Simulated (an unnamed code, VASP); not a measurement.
Zr2HS4 in VASP and in the unnamed code

INCAR

```
SYSTEM = Zr2HS4
PREC = Accurate
ENCUT = 400
EDIFF = 1E-6
ISMEAR = 0
SIGMA = 0.05
LREAL = .FALSE.
LASPH = .TRUE.
NELM = 120
ALGO = Normal
ISIF = 2
LWAVE = .FALSE.
LCHARG = .FALSE.
LDIPOL = .TRUE.
IDIPOL = 3
DIPOL = 0.5 0.5 0.296
GGA = PE
IVDW = 12
NBANDS = 62
GGA_COMPAT = .FALSE.
NELMDL = -8
```

The input KPOINTS:

```
regular mesh
0
G
  6 6 1
  0 0 0
```

POSCAR

```
Zr2HS4
1.0
    7.2976778227      0.0000000000      0.0000000000
   -3.6488389114      6.3199743831      0.0000000000
    0.0000000000      0.0000000000     20.9171506047
S Zr H
8 4 2
Direct
    0.3333333333      0.1666666667      0.1912306354
    0.3333333333      0.6666666667      0.1912306354
    0.8333333333      0.1666666667      0.1912306354
    0.8333333333      0.6666666667      0.1912306354
    0.1666666667      0.3333333333      0.3306927762
    0.1666666667      0.8333333333      0.3306927762
    0.6666666667      0.3333333333      0.3306927762
    0.6666666667      0.8333333333      0.3306927762
    0.0000000000      0.0000000000      0.2609617058
    0.0000000000      0.5000000000      0.2609617058
    0.5000000000      0.0000000000      0.2609617058
    0.5000000000      0.5000000000      0.2609617058
    0.3803136712      0.7606273424      0.5028003481
    0.4530196621      0.9060393242      0.5028003481
```

Input for the unnamed code:

```yaml
crystal:
  lattice:
    - [7.2976778227, 0.0, 0.0]
    - [-3.6488389114, 6.3199743831, 0.0]
    - [0.0, 0.0, 20.9171506047]
  atoms:
    - { symbol: S, position: [0.3333333333, 0.1666666667, 0.1912306354] }
    - { symbol: S, position: [0.3333333333, 0.6666666667, 0.1912306354] }
    - { symbol: S, position: [0.8333333333, 0.1666666667, 0.1912306354] }
    - { symbol: S, position: [0.8333333333, 0.6666666667, 0.1912306354] }
    - { symbol: Zr, position: [0.0, 0.0, 0.2609617058] }
    - { symbol: Zr, position: [0.0, 0.5, 0.2609617058] }
    - { symbol: Zr, position: [0.5, 0.0, 0.2609617058] }
    - { symbol: Zr, position: [0.5, 0.5, 0.2609617058] }
    - { symbol: S, position: [0.1666666667, 0.3333333333, 0.3306927762] }
    - { symbol: S, position: [0.1666666667, 0.8333333333, 0.3306927762] }
    - { symbol: S, position: [0.6666666667, 0.3333333333, 0.3306927762] }
    - { symbol: S, position: [0.6666666667, 0.8333333333, 0.3306927762] }
    - { symbol: H, position: [0.3803136712, 0.7606273424, 0.5028003481] }
    - { symbol: H, position: [0.4530196621, 0.9060393242, 0.5028003481] }
basis:
  ecutwfc: 420
kpoints:
  mp_grid: { grid: [6, 6, 1] }
hamiltonian:
  xc: pbe
  pseudopotentials: { kind: paw, paw: { folder: soft_1 } }
  dispersion: d3bj
scf:
  occupations: { method: gaussian, width: 0.05 }
output:
  forces: true
  eigenvalues: true
efield:
  axis: 3
  dipole_correction: true
  ramp_width: 0.04
```

Alike in both runs: task single point; functional PBE; dispersion D3(BJ); k mesh 6 × 6 × 1; occupations gaussian, width 0.05 eV; no spin polarisation.

|  | VASP | unnamed code |
| --- | --- | --- |
| version | VASP 6.6.1 | unnamed code |
| potentials or method | VASP PAW PBE potentials, release 64 (S, Zr_sv, H) | scalar-relativistic, plane waves, PAW |
| plane-wave cutoff (eV) | 400 | 420 |
| valence electrons in the cell | 98 | 98 |

|  | VASP | unnamed code | unnamed code less VASP |
| --- | --- | --- | --- |
| gap on the k mesh at the Fermi level (eV) | 1.10 | 1.10 | +0.003 |
| least direct gap on the mesh (eV) | 1.10 | 1.10 | +0.003 |
| rms of the force components (eV/Å) | 0.746 | 0.755 | +0.0092 |

Run times:

- unnamed code: 83 s of wall time on 2 threads of an Arm Neoverse N1, started by `dft run input.yaml --threads 2 --pin off --max-ram 6144MiB --backend cpu --events-out ev --progress --plain --runs-dir out`.

Each time is that of a single run on a host shared with other jobs, which can slow it. A time includes anything else that the run computed. The unnamed code was a development build.
